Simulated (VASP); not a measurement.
# SiPdRu5: single point with PBE

Crystal: SiPdRu5.

```xyz
7
Lattice="5.5630 0.0000 0.0000 0.0000 5.5630 0.0000 0.0000 0.0000 4.3875" Properties=species:S:1:pos:R:3 pbc="T T T"
Si    2.7815    2.7815    2.1938
Ru    1.1627    1.1627    2.1938
Ru    4.4003    4.4003    2.1938
Ru    4.4003    1.1627    2.1938
Ru    1.1627    4.4003    2.1938
Ru    2.7815    2.7815    0.0000
Pd    0.0000    0.0000    0.0000
```

The cell was generated, and may not be a known phase.

```json
{"Program": "VASP 6.6.1", "Task": "single point", "Functional": "PBE", "Potentials or basis": "VASP PAW PBE potentials, release 64 (Si, Ru_pv, Pd)", "Cutoff": "500 eV", "k mesh": "3 × 3 × 4", "Occupations": "gaussian, width 0.2 eV", "Spin": "no spin polarisation", "Dipole correction": "no", "Further INCAR settings": "ALGO = Normal; EDIFF = 1e-06; NBANDS = 51"}
```

```json
{"Pressure": "0.3 GPa", "Largest force": "0.061 eV/Å", "Band gap on the k mesh": "zero (bands 42 and 43 overlap by 0.65 eV)"}
```

Forces on the atoms (eV/Å):
```
Si   0.000  0.000  0.000
Ru   0.043  0.043  0.000
Ru  -0.043 -0.043  0.000
Ru  -0.043  0.043  0.000
Ru   0.043 -0.043  0.000
Ru   0.000  0.000  0.000
Pd   0.000  0.000  0.000
```

Stress tensor (GPa, compression positive):
```
0.50 0.00 0.00
0.00 0.50 0.00
0.00 0.00 0.01
```

Levels at points of the mesh, in eV from the Fermi level:
```
           k point  band 40  band 41  band 42  band 43  band 44  band 45
(0.00, 0.00, 0.00)     0.11     0.29     0.33     0.39     0.68     0.71
(0.00, 0.00, 0.50)    -0.34    -0.34    -0.10     0.55     0.66     0.94
```

Wall time 58 s on 1 thread of Intel(R) Xeon(R) Processor (Emerald Rapids), on a shared host, peak memory 0.24 GiB.

Caveat: the k points lie up to 0.38 Å⁻¹ apart, too coarse for converged energies and pressures of a metal.
